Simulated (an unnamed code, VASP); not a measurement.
**One calculation of BaHfO3, two programs**

The input POSCAR:

```
BaHfO3
1.0
    4.1770517714      0.0000000000      0.0000000000
    0.0000000000      4.1770517714      0.0000000000
    0.0000000000      0.0000000000      4.1770487601
Ba Hf O
1 1 3
Direct
    0.5000000000      0.5000000000      0.9979971341
    0.0000000000      0.0000000000      0.4979944383
    0.0000000000      0.5000000000      0.4980131608
    0.5000000000      0.0000000000      0.4980131608
    0.0000000000      0.0000000000      0.9980038959
```

The input INCAR.step1:

```
ALGO = Normal
EDIFF = 1E-4
ENCUT = 520
GGA = PE
ISMEAR = 0
LASPH = T
LCHARG = F
LREAL = F
LWAVE = T
NBANDS = 27
NELM = 80
PREC = Accurate
SIGMA = 0.01
```

INCAR.step2

```
ALGO = Normal
EDIFF = 1E-7
ENCUT = 520
ISIF = 2
ISMEAR = 0
ISTART = 1
LASPH = T
LCHARG = F
LMIXTAU = T
LREAL = F
LWAVE = F
METAGGA = R2SCAN
NBANDS = 27
NELM = 80
PREC = Accurate
SIGMA = 0.01
```

KPOINTS

```
k-points
0
Gamma
  6 6 6
```

Input for the unnamed code:

```yaml
crystal:
  lattice:
    - [4.1770517714, 0.0, 0.0]
    - [0.0, 4.1770517714, 0.0]
    - [0.0, 0.0, 4.1770487601]
  atoms:
    - { symbol: Ba, position: [0.5, 0.5, 0.9979971341] }
    - { symbol: Hf, position: [0.0, 0.0, 0.4979944383] }
    - { symbol: O, position: [0.0, 0.5, 0.4980131608] }
    - { symbol: O, position: [0.5, 0.0, 0.4980131608] }
    - { symbol: O, position: [0.0, 0.0, 0.9980038959] }
kpoints:
  mp_grid: { grid: [6, 6, 6] }
  band_path:
    path:
      - [0.0, 0.0, 0.0]
      - [0.0, 0.5000001202, 0.0]
      - [0.5000001202, 0.5000001202, 0.0]
      - [0.5000001202, 0.5000001202, 0.4999997597]
    npoints: 1
hamiltonian:
  xc: r2scan
scf:
  occupations: { method: fixed }
  n_extra_bands: 5
output:
  forces: true
  stress: true
  eigenvalues: true
```

Alike in both runs: task single point; functional r2SCAN; k mesh 6 × 6 × 6; no spin polarisation.

```csv
,VASP,unnamed code
version,VASP 6.6.1,unnamed code
potentials or method,"VASP PAW PBE potentials, release 64 (Ba_sv, Hf_pv, O)","plane waves, PAW"
plane-wave cutoff (eV),520,500
occupations,"gaussian, width 0.01 eV",fixed
valence electrons in the cell,38,54
```

```csv
,VASP,unnamed code,unnamed code less VASP
gap on the k mesh at the Fermi level (eV),4.11,4.19,+0.084
pressure (GPa),-0.7,0.0,+0.74
```

VASP's potentials were made for PBE, not for r2SCAN. VASP's potentials hold 38 valence electrons a cell and the unnamed code's 54, so a difference there can come from the potentials and not from the codes. The unnamed code's warnings: structure snapped to symmetry.

Neither program's run includes spin-orbit coupling.

Time and hardware:

- unnamed code: 5.8 s of wall time on 2 threads of an Arm Neoverse V1, started by `dft run input.yaml --threads 2 --pin off --max-ram 3686MiB --backend cpu --events-out ev --progress --plain --runs-dir out`.

Each run was timed once on a host shared with other jobs, which can slow it. A time includes anything else that the run computed. The unnamed code was a development build. These times show the scale of the cost.
